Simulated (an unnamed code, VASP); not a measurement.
**Two plane-wave programs on RuS**

Contents of POSCAR:

```
RuS
1.0
    0.0000000000      2.5044935842      2.5044935842
    2.5044935842      0.0000000000      2.5044935842
    2.5044935842      2.5044935842      0.0000000000
Ru S
1 1
Direct
    0.5000000000      0.5000000000      0.5000000000
    0.0000000000      0.0000000000      0.0000000000
```

INCAR.step1

```
SYSTEM = RuS
PREC     = Accurate       ! precision mode
ENCUT    = 520            ! plane-wave cutoff, eV
ISMEAR   = 0              ! smearing method
SIGMA    = 0.05           ! smearing width, eV
LREAL    = .FALSE.        ! projectors in reciprocal space
LASPH    = .TRUE.         ! aspherical terms in the spheres
NELM     = 80             ! most SCF steps
NBANDS   = 17             ! bands
GGA      = PE             ! functional
ALGO     = Normal         ! electronic algorithm
EDIFF    = 1E-4           ! SCF threshold, eV
LWAVE    = .TRUE.         ! write WAVECAR
LCHARG   = .FALSE.        ! write CHGCAR
```

Contents of INCAR.step2:

```
SYSTEM = RuS
PREC     = Accurate       ! precision mode
ENCUT    = 520            ! plane-wave cutoff, eV
EDIFF    = 1E-7           ! SCF threshold, eV
ISMEAR   = 0              ! smearing method
SIGMA    = 0.05           ! smearing width, eV
LREAL    = .FALSE.        ! projectors in reciprocal space
LASPH    = .TRUE.         ! aspherical terms in the spheres
NELM     = 80             ! most SCF steps
ALGO     = Normal         ! electronic algorithm
ISIF     = 2              ! what is computed and relaxed
LWAVE    = .FALSE.        ! write WAVECAR
LCHARG   = .FALSE.        ! write CHGCAR
METAGGA  = R2SCAN         ! meta-GGA
LMIXTAU  = .TRUE.       
NBANDS   = 17             ! bands
ISTART   = 1
```

KPOINTS

```
Automatic mesh
0
G
  12 12 12
  0 0 0
```

Input for the unnamed code:

```yaml
crystal:
  lattice:
    - [0.0, 2.5044935842, 2.5044935842]
    - [2.5044935842, 0.0, 2.5044935842]
    - [2.5044935842, 2.5044935842, 0.0]
  atoms:
    - { symbol: Ru, position: [0.5, 0.5, 0.5] }
    - { symbol: S, position: [0.0, 0.0, 0.0] }
basis:
  ecutwfc: 500
  ecutrho_ratio: 4
kpoints:
  mp_grid: { grid: [12, 12, 12] }
hamiltonian:
  xc: r2scan
scf:
  occupations: { method: gaussian, width: 0.05 }
output:
  forces: true
  stress: true
  eigenvalues: true
```

Alike in both runs: task single point; functional r2SCAN; k mesh 12 × 12 × 12; occupations gaussian, width 0.05 eV; no spin polarisation.

|  | VASP | unnamed code |
| --- | --- | --- |
| version | VASP 6.6.1 | unnamed code |
| potentials or method | VASP PAW PBE potentials, release 64 (Ru_pv, S) | scalar-relativistic, plane waves, PAW |
| plane-wave cutoff (eV) | 520 | 500 |
| valence electrons in the cell | 20 | 22 |

```csv
,VASP,unnamed code,unnamed code less VASP
gap on the k mesh at the Fermi level (eV),none,none,-
pressure (GPa),-9.8,-9.9,-0.16
```

VASP's potentials were made for PBE, not for r2SCAN. A gap of «none» marks a metal or a gap that the smearing closes. VASP's potentials hold 20 valence electrons a cell and the unnamed code's 22, so a difference there can come from the potentials and not from the codes.

How long it took:

|  | unnamed code | VASP |
| --- | --- | --- |
| wall time | 2.4 s | not given |
| run on | 2 threads | 1 core |
| processor | Arm Neoverse V2 | Intel Xeon Platinum 8259CL (Skylake/Cascade Lake) |
| launch command | `dft run input.yaml --threads 2 --pin off --max-ram 2662MiB --backend cpu --events-out ev --progress --plain --runs-dir out` | `mpirun -np 1 vasp_std > vasp.out` |

Each run was timed once on a shared host, so it is rough. A run may also have computed things that aren't shown. The unnamed code was a development build. These times show the scale of the cost.
